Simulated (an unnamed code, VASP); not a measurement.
**BiPdC4: VASP beside the unnamed code**

```
CELL_PARAMETERS angstrom
0.00000 3.36702 3.36702
3.36702 0.00000 3.36702
3.36702 3.36702 0.00000
ATOMIC_POSITIONS crystal
Bi 0.00000 0.00000 0.00000
Pd 0.75000 0.75000 0.75000
C 0.41592 0.75225 0.41592
C 0.41592 0.41592 0.75225
C 0.41592 0.41592 0.41592
C 0.75225 0.41592 0.41592
```

Alike in both runs: functional PBE; k mesh 10 × 10 × 10; occupations gaussian, width 0.1 eV; no spin polarisation.

The unnamed code relaxed the structure, and its values are those at the end. VASP's run is a single point on that final structure, the one shown.

|  | VASP | unnamed code |
| --- | --- | --- |
| version | VASP 6.6.1 | unnamed code |
| potentials or method | VASP PAW PBE potentials, release 64 (Bi_d, Pd_sv_GW, C) | scalar-relativistic, plane waves, PAW |
| plane-wave cutoff (eV) | 700 | 420 |
| valence electrons in the cell | 49 | 49 |

The unnamed code gave:

```
gap on the k mesh at the Fermi level (eV) : none
pressure (GPa)                            : 0.0
rms of the force components (eV/Å)        : 0.001
```

Task: Estimate VASP's values.

Result: gap on the k mesh at the Fermi level (eV): none; pressure (GPa): 0.0; rms of the force components (eV/Å): 0.036.

A gap of «none» marks a metal or a gap that the smearing closes.

Neither program's run includes spin-orbit coupling.

Run times:

- unnamed code: 150 s of wall time on 1 thread of an Arm Neoverse V2, started by `dft run input.yaml --threads 1 --pin off --max-ram 2560MiB --backend cpu --events-out ev --progress --plain --runs-dir out`.

Each run was timed once on a host shared with other jobs, which can slow it. The unnamed code's time covers its whole relaxation, of 16 steps. The unnamed code was a development build.
